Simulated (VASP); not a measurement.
FeNi3: single point with PBE

Crystal: FeNi3.

```xyz
4
Lattice="3.4740 0.0000 0.0000 0.0000 3.4740 0.0000 0.0000 0.0000 3.4740" Properties=species:S:1:pos:R:3 pbc="T T T"
Fe    0.0000    0.0000    0.0000
Ni    0.0000    1.7370    1.7370
Ni    1.7370    0.0000    1.7370
Ni    1.7370    1.7370    0.0000
```

```yaml
Program: VASP 6.6.1
Task: single point
Functional: PBE
Potentials_or_basis: VASP PAW PBE potentials, release 64 (Fe, Ni)
Cutoff: 520 eV
k_mesh: 12 × 12 × 12
Occupations: gaussian, width 0.05 eV
Spin: no spin polarisation
Dipole_correction: no
Further_INCAR_settings: ALGO = Fast; EDIFF = 1e-06; NBANDS = 27
```

```
Pressure               : 4.4 GPa
Band gap on the k mesh : zero (bands 19 and 20 overlap by 1.13 eV)
```

Levels at points of the mesh, in eV from the Fermi level:
```tsv
k point	band 15	band 16	band 17	band 18	band 19	band 20	band 21	band 22	band 23	band 24
(0.00, 0.00, 0.00)	-0.02	-0.02	0.36	0.36	0.71	0.71	0.71	2.64	2.64	2.64
(0.50, 0.00, 0.00)	-1.14	-0.70	-0.70	-0.63	-0.32	-0.05	-0.02	0.69	8.37	8.37
(0.50, 0.50, 0.00)	-1.49	-1.12	-1.02	-0.54	-0.42	-0.42	1.36	1.36	2.00	2.13
(0.50, 0.50, 0.50)	-0.24	-0.24	-0.19	-0.19	-0.19	0.34	0.34	0.34	0.39	0.39
```

Run time: 3.5 min on 1 thread of Intel Xeon 8259CL, on a shared host, peak memory 0.22 GiB.

Caveat: the cell stands under pressure; the run has no spin polarisation. Spin polarisation is off, so any magnetic state and its effect on volume and gap are missing.
